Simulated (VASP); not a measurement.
# Sb (P6_3/mmc) in VASP: single point with PBEsol

Aim: the single point of Sb with PBEsol.

All numbers are computed with VASP 6.6.1; they aren't measurements. Logs are shortened: lines on timing, memory, paths and dates and some standing lists are left out, and cuts for length are marked.

**1. The cell of the first run**

Symmetry: P6_3/mmc, No. 194, hexagonal system. Conventional cell: a = 5.511 Å, b = 5.511 Å, c = 8.944 Å, α = 90.00°, β = 90.00°, γ = 120.00°.

This isn't the form of Sb at room conditions, which is rhombohedral.

**2. Single point, PBEsol (N replaced by Sb, lengths x 1.575, strained)**

File INCAR:

```
ALGO = Normal
EDIFF = 1E-6
ENCUT = 520
GGA = PS
ISIF = 2
ISMEAR = 0
LASPH = True
LCHARG = False
LREAL = False
LWAVE = False
NBANDS = 12
NELM = 100
PREC = Accurate
SIGMA = 0.1
```

File KPOINTS:

```
k-points
0
Gamma
  9 9 6
```

File POSCAR:

```
Sb
1.0
    5.5106242845      0.0000000000      0.0000000000
   -2.7553121422      4.7723406212      0.0000000000
    0.0000000000      0.0000000000      8.9439411082
Sb
2
Direct
    0.3333333333      0.6666666667      0.2500000000
    0.6666666667      0.3333333333      0.7500000000
```

Potentials or basis: VASP PAW PBE potentials, release 64 (Sb).

Run with:

```sh
$ cat potpaw_PBE.64/Sb/POTCAR > POTCAR
$ mpirun -np 1 vasp_std > vasp.out
```

OUTCAR:

```text
EDIFF = 1E-6
   ENCUT = 520
   GGA = PS
   ISIF = 2
   ISMEAR = 0
   LASPH = True
   LREAL = False
   NELM = 100
   PREC = Accurate

 ion  position               nearest neighbor table
   1  0.333  0.667  0.250-
   2  0.667  0.333  0.750-

  LATTYP: Found a hexagonal cell.
 ALAT       =     5.5106242845
 C/A-ratio  =     1.6230359114

  Lattice vectors:

 A1 = (   5.5106242845,   0.0000000000,   0.0000000000)
 A2 = (  -2.7553121422,   4.7723406212,   0.0000000000)
 A3 = (   0.0000000000,   0.0000000000,   8.9439411082)

Analysis of symmetry for initial positions (statically):
=====================================================================
 Subroutine PRICEL returns:
 Original cell was already a primitive cell.

 Routine SETGRP: Setting up the symmetry group for a
 hexagonal supercell.

 Subroutine GETGRP returns: Found 24 space group operations
 (whereof 12 operations were pure point group operations)
 out of a pool of 24 trial point group operations.

The static configuration has the point symmetry D_3d.
 The point group associated with its full space group is D_6h.

Analysis of symmetry for dynamics (positions and initial velocities):
=====================================================================
 Subroutine PRICEL returns:
 Original cell was already a primitive cell.

 Routine SETGRP: Setting up the symmetry group for a
 hexagonal supercell.

 Subroutine GETGRP returns: Found 24 space group operations
 (whereof 12 operations were pure point group operations)
 out of a pool of 24 trial point group operations.

The dynamic configuration has the point symmetry D_3d.
 The point group associated with its full space group is D_6h.

 Subroutine INISYM returns: Found 24 space group operations
 (whereof 12 operations are pure point group operations),
 and found     1 'primitive' translations

----------------------------------------------------------------------------------------

                                     Primitive cell

  volume of cell :     235.2129

  direct lattice vectors                    reciprocal lattice vectors
     5.510624285  0.000000000  0.000000000     0.181467643  0.104770392  0.000000000
    -2.755312142  4.772340621  0.000000000     0.000000000  0.209540785  0.000000000
     0.000000000  0.000000000  8.943941108     0.000000000  0.000000000  0.111807534

  length of vectors
[... 90 lines left out ...]
   POTIM  = 0.5000    time-step for ionic-motion
   TEBEG  =    0.0;   TEEND  =   0.0 temperature during run
   PSTRESS=    0.0 pullay stress
   NELECT =      10.0000    total number of electrons
   NUPDOWN=      -1.0000    fix difference up-down
   EMIN   =  10.00;   EMAX   =-10.00  energy-range for DOS
   EFERMI =   0.00;   METHOD = LEGACY
   ISMEAR =     0;   SIGMA  =   0.10  broadening in eV -4-tet -1-fermi 0-gaus
   EFERMI_NEDOS =   21; number of points for ismear=-14 and -15
   IALGO  =     38    algorithm
   IMIX   =      4    mixing-type and parameters
     AMIX     =   0.40;   BMIX     =  1.00
     AMIX_MAG =   1.60;   BMIX_MAG =  1.00
  volume/ion in A,a.u.               =     117.61       793.65
  Fermi-wavevector in a.u.,A,eV,Ry     =   0.571375  1.079742  4.441883  0.326469
  Thomas-Fermi vector in A             =   1.611812
   LORBIT       =      0    0 simple, 1 ext, 2 COOP (PROOUT), +10 PAW based schemes
   GGA     = PS    functional components
   LHFCALC =     F    Hartree Fock is set to
   AEXX    =    0.0000 exact exchange contribution
   IVDW    =     0    specifies the selected vdW correction
   LEPSILON=     F    determine dielectric tensor
   LRPA    =     F    only Hartree local field effects (RPA)
 non-spin polarized calculation
 Gauss-broadening in eV      SIGMA  =   0.10
  energy-cutoff  :      520.00
  volume of cell :      235.21
 maximum number of plane-waves:      6357
 NGX is ok and might be reduce to    42

 number of electron      10.0000000 magnetization

 Free energy of the ion-electron system (eV)
  ---------------------------------------------------
  ext. energy  EPLUGINS =         0.00000000
  ---------------------------------------------------
  free energy    TOTEN  =        -1.61512100 eV

  energy without entropy =       -1.55295418  energy(sigma->0) =       -1.58403759

 E-fermi :  -2.0259     XC(G=0):  -4.9852

 val. band max:       -2.0287054883   @ k =   0.1111   0.0000   0.3333
 cond. band min:      -2.0231012448   @ k =   0.3333   0.1111   0.1667
 fundamental gap:      0.0056042435
 Fermi energy:        -2.0259002469

 k-point     1 :       0.0000    0.0000    0.0000
  band No.  band energies     occupation
      1     -10.3100      2.00000
      2     -10.2040      2.00000
      3      -2.7091      2.00000
      4      -1.7667      0.00025
      5      -1.7667      0.00025
      6      -1.6391      0.00000
      7      -1.6391      0.00000
      8      -1.6275      0.00000
      9       1.3659      0.00000
     10       2.6403      0.00000
     11       4.7204      0.00000
     12       4.9023      0.00000
[... 331 lines left out ...]
 k-point    24 :       0.3333    0.3333    0.1667
  band No.  band energies     occupation
      1     -10.1813      2.00000
      2     -10.1813      2.00000
      3      -2.4403      2.00000
      4      -2.3717      2.00000
      5      -2.3717      2.00000
      6      -2.1321      1.86692
      7      -1.9657      0.39468
      8      -1.9657      0.39468
      9       3.2096      0.00000
     10       3.7426      0.00000
     11       3.7426      0.00000
     12       3.8870      0.00000

 [... further k-points ...]

------------------------ aborting loop because EDIFF is reached ----------------------------------------

  FORCE on cell =-STRESS in cart. coord.  units (eV):
  Direction    XX          YY          ZZ          XY          YZ          ZX
  --------------------------------------------------------------------------------------
  -------------------------------------------------------------------------------------
  Total       -3.1231085     -3.1231085     -3.1665836     -0.0000000     -0.0000000      0.0000000
  in kB      -21.2733792    -21.2733792    -21.5695146     -0.0000000     -0.0000000      0.0000000
  external PRESSURE =     -21.3720910 kB  Pullay stress =       0.0000000 kB

 VOLUME and BASIS-vectors are now :
 -----------------------------------------------------------------------------
  energy-cutoff  :      520.00
  volume of cell :      235.21
      direct lattice vectors                 reciprocal lattice vectors
     5.510624285  0.000000000  0.000000000     0.181467643  0.104770392  0.000000000
    -2.755312142  4.772340621  0.000000000     0.000000000  0.209540785  0.000000000
     0.000000000  0.000000000  8.943941108     0.000000000  0.000000000  0.111807534

 POSITION                                       TOTAL-FORCE (eV/Angst)
 -----------------------------------------------------------------------------------
     -0.00000      3.18156      2.23599         0.000000     -0.000000      0.000000
      2.75531      1.59078      6.70796        -0.000000      0.000000      0.000000
 -----------------------------------------------------------------------------------
    total drift:                                0.000000     -0.000000      0.000000

  FREE ENERGIE OF THE ION-ELECTRON SYSTEM (eV)
  ---------------------------------------------------
  free  energy   TOTEN  =        -1.6151210008 eV

  energy  without entropy=       -1.5529541829  energy(sigma->0) =       -1.58403759
```

OSZICAR:

```text
N       E                     dE             d eps       ncg     rms          rms(c)
DAV:   1     0.345223401531E+02    0.34522E+02   -0.27279E+03  1152   0.546E+02
DAV:   2     0.825261487614E+00   -0.33697E+02   -0.33115E+02  1752   0.766E+01
DAV:   3    -0.156834190245E+01   -0.23936E+01   -0.23532E+01  1448   0.232E+01
DAV:   4    -0.161885394432E+01   -0.50512E-01   -0.50453E-01  1340   0.422E+00
DAV:   5    -0.162033849156E+01   -0.14845E-02   -0.14845E-02  1556   0.817E-01    0.535E-01
DAV:   6    -0.161065499996E+01    0.96835E-02   -0.15793E-02  1320   0.506E-01    0.328E-01
DAV:   7    -0.161182598169E+01   -0.11710E-02   -0.32011E-02  1324   0.716E-01    0.126E-01
DAV:   8    -0.161491865752E+01   -0.30927E-02   -0.32959E-03  1172   0.251E-01    0.107E-02
DAV:   9    -0.161504918568E+01   -0.13053E-03   -0.10259E-04  1416   0.515E-02    0.651E-03
DAV:  10    -0.161511531251E+01   -0.66127E-04   -0.86884E-05  1168   0.382E-02    0.194E-03
DAV:  11    -0.161512016244E+01   -0.48499E-05   -0.54914E-06  1356   0.104E-02    0.117E-03
DAV:  12    -0.161512100085E+01   -0.83840E-06   -0.20027E-06  1168   0.590E-03
   1 F= -.16151210E+01 E0= -.15840376E+01  d E =-.621668E-01
```

Wall time 84 s (1 thread of Intel Xeon Platinum 8488C (Sapphire Rapids), shared host); peak memory 0.39 GiB.

What came out:

```yaml
Free_energy: -1.6151 eV
Pressure: -2.1 GPa
Band_gap_on_the_k_mesh: zero (bands 5 and 6 overlap by 0.59 eV)
```

Caveat: the cell differs from its parent crystal (N replaced by Sb, lengths x 1.575, strained); the nearest neighbours stand farther apart than a usual bond; the PAW data sets were made with another functional, which shifts forces and pressure a little; spin-orbit coupling is left out, which moves the levels of the heavy elements.
